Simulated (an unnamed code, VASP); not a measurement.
# Nb3Sn in VASP and in the unnamed code

```xyz
8
Lattice="5.3177 0.0000 0.0000 0.0000 5.3177 0.0000 0.0000 0.0000 5.3177" Properties=species:S:1:pos:R:3 pbc="T T T"
Nb    1.3294    0.0000    2.6589
Nb    2.6589    3.9883    0.0000
Nb    3.9883    0.0000    2.6589
Nb    2.6589    1.3294    0.0000
Nb    0.0000    2.6589    3.9883
Nb    0.0000    2.6589    1.3294
Sn    0.0000    0.0000    0.0000
Sn    2.6589    2.6589    2.6589
```

Alike in both runs: task single point; functional r2SCAN; k mesh 6 × 6 × 6; occupations gaussian, width 0.05 eV; no spin polarisation.

|  | VASP | unnamed code |
| --- | --- | --- |
| version | VASP 6.6.1 | unnamed code |
| potentials or method | VASP PAW PBE potentials, release 64 (Nb_sv, Sn_d) | scalar-relativistic, plane waves, PAW |
| plane-wave cutoff (eV) | 520 | 500 |
| valence electrons in the cell | 106 | 106 |

VASP gave:

```
gap on the k mesh at the Fermi level (eV) : none
pressure (GPa)                            : -1.5
```

Estimate the unnamed code's values.

gap on the k mesh at the Fermi level (eV): none; pressure (GPa): -1.4.

VASP's potentials were made for PBE, not for r2SCAN. A gap of «none» marks a metal or a gap that the smearing closes.

Cost of the runs:

|  | VASP | unnamed code |
| --- | --- | --- |
| wall time | not given | 7 s |
| run on | 1 core | 4 threads |
| processor | AMD EPYC 7R13 (Zen 3) | Arm Neoverse V1 |
| launch command | `mpirun -np 1 vasp_std > vasp.out` | `dft run input.yaml --threads 4 --pin off --max-ram 10240MiB --backend cpu --events-out ev --progress --plain --runs-dir out` |

Each run was timed once on a host shared with other jobs, which can slow it. A run may also have computed things that aren't shown. The unnamed code was a development build.
